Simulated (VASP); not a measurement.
CaO:

```
Ca O
1.0
     0.00000    2.40650    2.40650
     2.40650    0.00000    2.40650
     2.40650    2.40650    0.00000
Ca O
1 1
Direct
  0.00000 0.00000 0.00000
  0.50000 0.50000 0.50000
```

Base run:

```yaml
Program: VASP 6.6.1
Functional: BLYP
Potentials_or_basis: VASP PAW PBE potentials, release 64 (Ca_sv, O)
Cutoff: 600 eV
k_mesh: 6 × 6 × 6
Occupations: gaussian, width 0.01 eV
Spin: no spin polarisation
```

Its results: band gap on the k mesh 3.73 eV (least direct gap 4.10 eV); pressure 4.4 GPa.

Question: The run is repeated on the same cell with these changes: functional from BLYP to PBEsol. What comes out?

Answer: Band gap on the k mesh 3.54 eV (least direct gap 3.92 eV); pressure -2.6 GPa.

PBEsol binds more tightly than BLYP, so the same cell stands under less pressure.

Caveats: the PAW data sets were made with another functional, which shifts forces and pressure a little; the cell stands under pressure (at least some runs).

A k mesh can miss the band edges.

Wall-clock times with 2 atoms in the input: PBEsol single point, 7.6 s; BLYP single point, 14 s. They ran on one MPI rank of AMD EPYC 7R13 (Zen 3). Launch command: `mpirun -np 1 vasp_std > vasp.out`. This isn't a like-for-like benchmark. The hosts were shared, so the times are rough.
